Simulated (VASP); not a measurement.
Here is a VASP 6.6.1 calculation.

INCAR

```
PREC = Accurate
ENCUT = 520
EDIFF = 1E-6
ISMEAR = 0
SIGMA = 0.04
LREAL = False
LASPH = True
NELM = 120
ALGO = Normal
ISIF = 2
LWAVE = False
LCHARG = False
LDIPOL = True
IDIPOL = 3
DIPOL = 0.5 0.5 0.641
GGA = PE
IVDW = 12
NBANDS = 30
GGA_COMPAT = False
NELMDL = -8
```

File KPOINTS:

```
Automatic mesh
0
Gamma
  15 15 1
```

Contents of POSCAR:

```
Si2MoN4
1.0
    2.8939869520      0.0000000000      0.0000000000
   -1.4469934760      2.5062662187      0.0000000000
    0.0000000000      0.0000000000     28.6380180325
N Si Mo
4 2 1
Direct
    0.3333333333      0.6666666667      0.5190115133
    0.6666666667      0.3333333333      0.5971792916
    0.6666666667      0.3333333333      0.6840038004
    0.3333333333      0.6666666667      0.7625904225
    0.6666666667      0.3333333333      0.5364675258
    0.6666666667      0.3333333333      0.7447686434
    1.0000000000      0.0000000000      0.6405878493
```

Potentials or basis: VASP PAW PBE potentials, release 64 (N, Si, Mo_sv).

Command:

```console
$ cat potpaw_PBE.64/N/POTCAR potpaw_PBE.64/Si/POTCAR potpaw_PBE.64/Mo_sv/POTCAR > POTCAR
$ mpirun -np 1 vasp_std > vasp.out
```

Question: Estimate the dispersion energy per atom.

Answer: -0.265 eV.

Question: What does it give for the band gap on the k mesh?

Answer: 1.79 eV (least direct gap 2.10 eV).

Forces in eV/Å, atoms in the order of the input:
```
N    0.000  0.000 -0.161
N    0.000  0.000  0.007
N    0.000  0.000  0.038
N    0.000  0.000 -0.011
Si   0.000  0.000  0.116
Si   0.000  0.000  0.004
Mo   0.000  0.000  0.006
```

The PBE+D3(BJ) single point behind this (7 atoms in its input) took 5.4 min (wall time) on one MPI rank of Intel Xeon 8481C. The host was shared with other jobs, which can slow a run.
